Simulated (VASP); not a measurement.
## Tc: single point with PBE

Tc:

```
Tc
1.0
     2.55002    0.00000    0.00000
     0.00000    2.55002    0.00000
     0.00000    0.00000    2.55002
Tc
1
Direct
  0.00000 0.00000 0.00000
```

This isn't the form of Tc at room conditions, which is hcp.

```
Program                : VASP 6.6.1
Task                   : single point
Functional             : PBE
Potentials or basis    : VASP PAW PBE potentials, release 64 (Tc_pv)
Cutoff                 : 500 eV
k mesh                 : 17 × 17 × 17
Occupations            : fermi-dirac, width 0.1 eV
Spin                   : no spin polarisation
Dipole correction      : no
Further INCAR settings : ALGO = Normal; EDIFF = 1e-06; NBANDS = 12
```

* Pressure: -4.8 GPa
* Band gap on the k mesh: zero (an odd number of electrons rules out a gap without spin polarisation)

Levels at points of the mesh, in eV from the Fermi level:
```tsv
k point	band 4	band 5	band 6	band 7	band 8	band 9
(0.00, 0.00, 0.00)	-6.87	-4.82	-4.82	2.63	2.63	2.63
```

It used 16 s of CPU time on 1 thread of Intel(R) Xeon(R) Processor (Emerald Rapids), on a shared host.

Caveat: the cell stands under tension.
